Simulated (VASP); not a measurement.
A run of VASP 6.6.1 is set up as follows.

File INCAR:

```
SYSTEM = SnTe
  PREC = Accurate
  ENCUT = 500
  EDIFF = 1E-6
  ISMEAR = 0
  SIGMA = 0.1
  LREAL = .False.
  LASPH = .True.
  NELM = 120
  ALGO = Normal
  ISIF = 2
  LWAVE = .False.
  LCHARG = .True.
  GGA = CA
  LELF = .True.
  LVHAR = .True.
  NBANDS = 17
  GGA_COMPAT = .False.
```

KPOINTS

```
regular mesh
0
Gamma
  6 6 6
  0 0 0
```

File POSCAR:

```
SnTe
1.0
    0.0000000000      3.1858130700      3.1858130700
    3.1858130700      0.0000000000      3.1858130700
    3.1858130700      3.1858130700      0.0000000000
Sn Te
1 1
Direct
    0.0000000000      0.0000000000      0.0000000000
    0.5000000000      0.5000000000      0.5000000000
```

Potentials or basis: VASP PAW LDA potentials, release 64 (Sn_d, Te).

Command:

```sh
$ cat potpaw_LDA.64/Sn_d/POTCAR potpaw_LDA.64/Te/POTCAR > POTCAR
$ mpirun -np 1 vasp_std > vasp.out
```

Task: Estimate the band gap on the k mesh.

Result: 0.03 eV.

Task: Predict the pressure.

Result: -2.8 GPa.

Caveat: semilocal functionals underestimate gaps, and a narrow one can read as zero; spin-orbit coupling is left out, which moves the levels of the heavy elements. A k mesh can miss the band edges.

The LDA single point behind this (2 atoms in its input) took 33 s of wall time on one MPI rank of Intel Xeon 8481C. The host was shared with other jobs, which can slow a run.
